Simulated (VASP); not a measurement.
# CdS (P6_3mc) in VASP: relaxation of shape and atoms at fixed volume with r2SCAN

Aim: the relaxation of shape and atoms at fixed volume of CdS with r2SCAN.

Program: VASP 6.6.1. These are calculated values, not measurements. Logs are shortened: lines on timing, memory, paths and dates and some standing lists are left out, and cuts for length are marked.

## Step 1: The cell of the first run

The structure is hexagonal, space group P6_3mc (No. 186). The conventional cell has a = 4.122 Å, b = 4.122 Å, c = 6.698 Å, α = 90.00°, β = 90.00°, γ = 120.00°. Within 3.3 Å of Cd (site symmetry 3m) lie 4 S at 2.52 Å. Within 3.3 Å of S (site symmetry 3m) lie 4 Cd at 2.52 Å.

## Step 2: Relaxation of shape and atoms at fixed volume, r2SCAN (24.64 Å³/atom)

The input, POSCAR:

```
CdS
1.0
    4.1217737737      0.0000000000      0.0000000000
   -2.0608868869      3.5695607967      0.0000000000
    0.0000000000      0.0000000000      6.6977342153
Cd S
2 2
Direct
    0.3333333333      0.6666666667     -0.0009655226
    0.6666666667      0.3333333333      0.4990344774
    0.3333333333      0.6666666667      0.3759655226
    0.6666666667      0.3333333333      0.8759655226
```

The input, INCAR.step1:

```
SYSTEM = CdS
  PREC = Accurate
  ENCUT = 600
  ISMEAR = 0
  SIGMA = 0.02
  LREAL = .FALSE.
  LASPH = .TRUE.
  NELM = 80
  GGA = PE
  ALGO = Normal
  EDIFF = 1E-4
  LWAVE = .TRUE.
  LCHARG = .FALSE.
```

The input, INCAR.step2:

```
SYSTEM = CdS
  PREC = Accurate
  ENCUT = 600
  EDIFF = 1E-6
  ISMEAR = 0
  SIGMA = 0.02
  LREAL = .FALSE.
  LASPH = .TRUE.
  NELM = 80
  ALGO = Normal
  ISIF = 4
  LWAVE = .FALSE.
  LCHARG = .FALSE.
  METAGGA = R2SCAN
  LMIXTAU = .TRUE.
  IBRION = 2
  NSW = 50
  EDIFFG = -0.01
  ISTART = 1
```

The input, KPOINTS:

```
Automatic mesh
0
G
  9 9 4
  0 0 0
```

Potentials or basis: VASP PAW PBE potentials, release 64 (Cd, S).

The run is started by

```sh
$ cat potpaw_PBE.64/Cd/POTCAR potpaw_PBE.64/S/POTCAR > POTCAR
$ cp INCAR.step1 INCAR
$ mpirun -np 1 vasp_std > vasp.out
$ cp INCAR.step2 INCAR
$ mpirun -np 1 vasp_std > vasp.out
```

OUTCAR:

```text
SYSTEM = CdS
   PREC = Accurate
   ENCUT = 600
   EDIFF = 1E-6
   ISMEAR = 0
   LREAL = .FALSE.
   LASPH = .TRUE.
   NELM = 80
   ISIF = 4
   METAGGA = R2SCAN
   IBRION = 2
   NSW = 50
   EDIFFG = -0.01
   ISTART = 1

 ion  position               nearest neighbor table
   1  0.333  0.667  0.999-   4 2.52   4 2.52   4 2.52   3 2.52
   2  0.667  0.333  0.499-   3 2.52   3 2.52   3 2.52   4 2.52
   3  0.333  0.667  0.376-   2 2.52   2 2.52   2 2.52   1 2.52
   4  0.667  0.333  0.876-   1 2.52   1 2.52   1 2.52   2 2.52

  LATTYP: Found a hexagonal cell.
 ALAT       =     4.1217737737
 C/A-ratio  =     1.6249640526

  Lattice vectors:

 A1 = (   4.1217737737,   0.0000000000,   0.0000000000)
 A2 = (  -2.0608868869,   3.5695607967,   0.0000000000)
 A3 = (   0.0000000000,   0.0000000000,   6.6977342153)

Analysis of symmetry for initial positions (statically):
=====================================================================
 Subroutine PRICEL returns:
 Original cell was already a primitive cell.

 Routine SETGRP: Setting up the symmetry group for a
 hexagonal supercell.

 Subroutine GETGRP returns: Found 12 space group operations
 (whereof  6 operations were pure point group operations)
 out of a pool of 24 trial point group operations.

The static configuration has the point symmetry C_3v.
 The point group associated with its full space group is C_6v.

Analysis of symmetry for dynamics (positions and initial velocities):
=====================================================================
 Subroutine PRICEL returns:
 Original cell was already a primitive cell.

 Routine SETGRP: Setting up the symmetry group for a
 hexagonal supercell.

 Subroutine GETGRP returns: Found 12 space group operations
 (whereof  6 operations were pure point group operations)
 out of a pool of 24 trial point group operations.

The dynamic configuration has the point symmetry C_3v.
 The point group associated with its full space group is C_6v.

 Subroutine INISYM returns: Found 12 space group operations
 (whereof  6 operations are pure point group operations),
 and found     1 'primitive' translations

----------------------------------------------------------------------------------------

                                     Primitive cell

  volume of cell :      98.5432

  direct lattice vectors                    reciprocal lattice vectors
     4.121773774  0.000000000  0.000000000     0.242613995  0.140073255  0.000000000
    -2.060886887  3.569560797  0.000000000     0.000000000  0.280146510  0.000000000
     0.000000000  0.000000000  6.697734215     0.000000000  0.000000000  0.149304223

  length of vectors
     4.121773774  4.121773774  6.697734215     0.280146510  0.280146510  0.149304223

  position of ions in fractional coordinates (direct lattice)
     0.333333333  0.666666667  0.999034477
     0.666666667  0.333333333  0.499034477
     0.333333333  0.666666667  0.375965523
     0.666666667  0.333333333  0.875965523

  ion indices of the primitive-cell ions
   primitive index   ion index
                 1           1
                 2           2
                 3           3
                 4           4

----------------------------------------------------------------------------------------

 KPOINTS: Automatic mesh

Automatic generation of k-mesh.
 Grid dimensions read from file:
 generate k-points for:    9    9    4

 Generating k-lattice:

  Cartesian coordinates                     Fractional coordinates (reciprocal lattice)
     0.026957111  0.015563695  0.000000000     0.111111111 -0.000000000  0.000000000
     0.000000000  0.031127390  0.000000000     0.000000000  0.111111111  0.000000000
     0.000000000  0.000000000  0.037326056     0.000000000  0.000000000  0.250000000

  Length of vectors
     0.031127390  0.031127390  0.037326056

  Shift w.r.t. Gamma in fractional coordinates (k-lattice)
     0.000000000  0.000000000  0.000000000

 Subroutine IBZKPT returns following result:
 ===========================================

 Found     36 irreducible k-points:

 Following reciprocal coordinates:
            Coordinates               Weight
  0.000000  0.000000  0.000000      1.000000
  0.111111 -0.000000  0.000000      6.000000
  0.222222 -0.000000  0.000000      6.000000
  0.333333 -0.000000  0.000000      6.000000
  0.444444 -0.000000  0.000000      6.000000
  0.111111  0.111111  0.000000      6.000000
[... 16 lines left out ...]
  0.333333  0.222222  0.250000     24.000000
  0.333333  0.333333  0.250000      4.000000
 [... further k-points ...]
   k-points           NKPTS =     36   k-points in BZ     NKDIM =     36   number of bands    NBANDS=     22
   number of dos      NEDOS =    301   number of ions     NIONS =      4
   total plane-waves  NPLWV =  69984
   dimension x,y,z NGX =    36 NGY =   36 NGZ =   54
   dimension x,y,z NGXF=    72 NGYF=   72 NGZF=  108
   ions per type =               2   2
   NGX,Y,Z   is equivalent  to a cutoff of  14.52, 14.52, 13.40 a.u.
   NGXF,Y,Z  is equivalent  to a cutoff of  29.04, 29.04, 26.81 a.u.
 SYSTEM =  CdS
   PREC   = accura    normal or accurate (medium, high low for compatibility)
   ISTART =      1    job   : 0-new  1-cont  2-samecut
   ICHARG =      0    charge: 1-file 2-atom 10-const
   ISPIN  =      1    spin polarized calculation?
   LNONCOLLINEAR =      F non collinear calculations
   LSORBIT =      F    spin-orbit coupling
   LASPH  =      T    aspherical Exc in radial PAW
   ENCUT  =  600.0 eV  44.10 Ry    6.64 a.u.   8.23  8.23 13.38*2*pi/ulx,y,z
   NELM   =     80;   NELMIN=  2; NELMDL=  0     # of ELM steps
   EDIFF  = 0.1E-05   stopping-criterion for ELM
   LREAL  =      F    real-space projection
   EDIFFG = -.1E-01   stopping-criterion for IOM
   NSW    =     50    number of steps for IOM
   IBRION =      2    ionic relax: 0-MD 1-quasi-New 2-CG
   NFREE  =      1    steps in history (QN), initial steepest desc. (CG)
   ISIF   =      4    stress and relaxation
   ISYM   =      2    0-nonsym 1-usesym 2-fastsym
   POTIM  = 0.5000    time-step for ionic-motion
   TEBEG  =    0.0;   TEEND  =   0.0 temperature during run
   PSTRESS=    0.0 pullay stress
   NELECT =      36.0000    total number of electrons
   NUPDOWN=      -1.0000    fix difference up-down
   EMIN   =  10.00;   EMAX   =-10.00  energy-range for DOS
   EFERMI =   0.00;   METHOD = LEGACY
   ISMEAR =     0;   SIGMA  =   0.02  broadening in eV -4-tet -1-fermi 0-gaus
   EFERMI_NEDOS =   21; number of points for ismear=-14 and -15
   IALGO  =     38    algorithm
   IMIX   =      4    mixing-type and parameters
     AMIX     =   0.40;   BMIX     =  1.00
     AMIX_MAG =   1.60;   BMIX_MAG =  1.00
  volume/ion in A,a.u.               =      24.64       166.25
  Fermi-wavevector in a.u.,A,eV,Ry     =   1.170308  2.211561 18.634812  1.369620
  Thomas-Fermi vector in A             =   2.306768
   LORBIT       =      0    0 simple, 1 ext, 2 COOP (PROOUT), +10 PAW based schemes
   METAGGA = R2SCAN    functional components
   LHFCALC =     F    Hartree Fock is set to
   AEXX    =    0.0000 exact exchange contribution
   IVDW    =     0    specifies the selected vdW correction
   LEPSILON=     F    determine dielectric tensor
   LRPA    =     F    only Hartree local field effects (RPA)
 conjugate gradient relaxation of ions
 non-spin polarized calculation
 Gauss-broadening in eV      SIGMA  =   0.02
  energy-cutoff  :      600.00
  volume of cell :       98.54
 maximum number of plane-waves:      3309
 NGX is ok and might be reduce to    36

 number of electron      36.0000001 magnetization

 Free energy of the ion-electron system (eV)
  ---------------------------------------------------
  ext. energy  EPLUGINS =         0.00000000
  ---------------------------------------------------
  free energy    TOTEN  =       -59.35796908 eV

  energy without entropy =      -59.35796908  energy(sigma->0) =      -59.35796908

 E-fermi :   1.2546     XC(G=0):  -9.7616

 val. band max:        1.1068093540   @ k =   0.0000   0.0000   0.0000
 cond. band min:       2.8105354320   @ k =   0.0000   0.0000   0.0000
 fundamental gap:      1.7037260780
 Fermi energy:         1.2545971519

 k-point     1 :       0.0000    0.0000    0.0000
  band No.  band energies     occupation
      1     -11.8156      2.00000
      2     -11.3729      2.00000
      3      -6.8620      2.00000
      4      -6.8570      2.00000
      5      -6.8570      2.00000
      6      -6.7633      2.00000
[... 14 lines left out ...]
     21       8.0918      0.00000
     22       8.0918      0.00000

 k-point     2 :       0.1111   -0.0000    0.0000
  band No.  band energies     occupation
      1     -11.7705      2.00000
      2     -11.3530      2.00000
      3      -6.8487      2.00000
      4      -6.8374      2.00000
      5      -6.8196      2.00000
      6      -6.7406      2.00000
[... 14 lines left out ...]
     21       7.6284      0.00000
     22       8.2949      0.00000

 k-point     3 :       0.2222   -0.0000    0.0000
  band No.  band energies     occupation
      1     -11.6525      2.00000
      2     -11.3058      2.00000
      3      -6.8070      2.00000
      4      -6.7923      2.00000
      5      -6.7199      2.00000
      6      -6.6664      2.00000
[... 14 lines left out ...]
     21       7.0885      0.00000
     22       8.0998      0.00000

 k-point     4 :       0.3333   -0.0000    0.0000
  band No.  band energies     occupation
      1     -11.5081      2.00000
      2     -11.2614      2.00000
      3      -6.7705      2.00000
      4      -6.7520      2.00000
      5      -6.6150      2.00000
      6      -6.5876      2.00000
[... 14 lines left out ...]
     21       6.8485      0.00000
     22       7.7956      0.00000

 k-point     5 :       0.4444   -0.0000    0.0000
  band No.  band energies     occupation
      1     -11.4006      2.00000
      2     -11.2454      2.00000
      3      -6.7546      2.00000
      4      -6.7333      2.00000
      5      -6.5424      2.00000
      6      -6.5383      2.00000
[... 14 lines left out ...]
     21       6.5651      0.00000
     22       8.0054      0.00000

 k-point     6 :       0.1111    0.1111    0.0000
  band No.  band energies     occupation
      1     -11.6889      2.00000
      2     -11.3195      2.00000
      3      -6.8165      2.00000
      4      -6.8075      2.00000
      5      -6.7502      2.00000
      6      -6.7018      2.00000
[... 14 lines left out ...]
     21       7.2301      0.00000
     22       7.9502      0.00000

 k-point     7 :       0.2222    0.1111    0.0000
  band No.  band energies     occupation
      1     -11.5571      2.00000
      2     -11.2744      2.00000
      3      -6.7743      2.00000
      4      -6.7680      2.00000
      5      -6.6425      2.00000
      6      -6.6291      2.00000
[... 324 lines left out ...]
      6      -6.5801      2.00000
[... 14 lines left out ...]
     21       6.9595      0.00000
     22       7.3738      0.00000

 k-point    21 :       0.4444    0.1111    0.2500
  band No.  band energies     occupation
      1     -11.3450      2.00000
      2     -11.2586      2.00000
      3      -6.7354      2.00000
      4      -6.7054      2.00000
      5      -6.6025      2.00000
      6      -6.5570      2.00000
[... 14 lines left out ...]
     21       7.1545      0.00000
     22       7.2155      0.00000

 k-point    22 :       0.2222    0.2222    0.2500
  band No.  band energies     occupation
      1     -11.4063      2.00000
      2     -11.2714      2.00000
      3      -6.7376      2.00000
      4      -6.7113      2.00000
      5      -6.6167      2.00000
      6      -6.5910      2.00000
[... 14 lines left out ...]
     21       7.0825      0.00000
     22       7.3685      0.00000

 k-point    23 :       0.3333    0.2222    0.2500
  band No.  band energies     occupation
      1     -11.3257      2.00000
      2     -11.2584      2.00000
      3      -6.7339      2.00000
      4      -6.6768      2.00000
      5      -6.6025      2.00000
      6      -6.5550      2.00000
[... 14 lines left out ...]
     21       6.9275      0.00000
     22       7.5447      0.00000

 k-point    24 :       0.3333    0.3333    0.2500
  band No.  band energies     occupation
      1     -11.2762      2.00000
      2     -11.2762      2.00000
      3      -6.7376      2.00000
      4      -6.6260      2.00000
      5      -6.6260      2.00000
      6      -6.5449      2.00000
[... 14 lines left out ...]
     21       6.4678      0.00000
     22       8.4018      0.00000

 [... further k-points ...]

------------------------ aborting loop because EDIFF is reached ----------------------------------------

  FORCE on cell =-STRESS in cart. coord.  units (eV):
  Direction    XX          YY          ZZ          XY          YZ          ZX
  --------------------------------------------------------------------------------------
  -------------------------------------------------------------------------------------
  Total        1.4255057      1.4255057      1.4272590     -0.0000000      0.0000000      0.0000000
  in kB       23.1767580     23.1767580     23.2052641     -0.0000000      0.0000000      0.0000000
  external PRESSURE =      23.1862600 kB  Pullay stress =       0.0000000 kB

 VOLUME and BASIS-vectors are now :
 -----------------------------------------------------------------------------
  energy-cutoff  :      600.00
  volume of cell :       98.54
      direct lattice vectors                 reciprocal lattice vectors
     4.121773774  0.000000000  0.000000000     0.242613995  0.140073255  0.000000000
    -2.060886887  3.569560797  0.000000000     0.000000000  0.280146510  0.000000000
     0.000000000  0.000000000  6.697734215     0.000000000  0.000000000  0.149304223

 POSITION                                       TOTAL-FORCE (eV/Angst)
 -----------------------------------------------------------------------------------
     -0.00000      2.37971      6.69127         0.000000     -0.000000      0.003469
      2.06089      1.18985      3.34240        -0.000000      0.000000      0.003469
     -0.00000      2.37971      2.51812         0.000000     -0.000000     -0.003469
      2.06089      1.18985      5.86698        -0.000000      0.000000     -0.003469
 -----------------------------------------------------------------------------------
    total drift:                               -0.000000      0.000000      0.004100

  FREE ENERGIE OF THE ION-ELECTRON SYSTEM (eV)
  ---------------------------------------------------
  free  energy   TOTEN  =       -59.3579690769 eV

  energy  without entropy=      -59.3579690769  energy(sigma->0) =      -59.35796908

 reached required accuracy - stopping structural energy minimisation
```

It took 9.4 min on 1 thread of AMD EPYC (Zen 3), shared host; peak memory 0.29 GiB.

What came out:

```yaml
Free_energy: -59.3580 eV
Pressure_after_relaxing: 2.3 GPa
Largest_force_after_relaxing: 0.003 eV/Å
Band_gap_on_the_k_mesh: 1.70 eV
```

Forces on the atoms (eV/Å):
```
Cd   0.000  0.000  0.003
Cd   0.000  0.000  0.003
S    0.000  0.000 -0.003
S    0.000  0.000 -0.003
```

Final structure:
```yaml
crystal:
  lattice:
    - [4.12177, 0.00000, 0.00000]
    - [-2.06089, 3.56956, 0.00000]
    - [0.00000, 0.00000, 6.69773]
  atoms:
    - { symbol: Cd, position: [0.33333, 0.66667, 0.99903] }
    - { symbol: Cd, position: [0.66667, 0.33333, 0.49903] }
    - { symbol: S, position: [0.33333, 0.66667, 0.37597] }
    - { symbol: S, position: [0.66667, 0.33333, 0.87597] }
```

Caveat: the relaxation stopped at its first step, so nothing moved; the PAW data sets were made with another functional, which shifts forces and pressure a little.
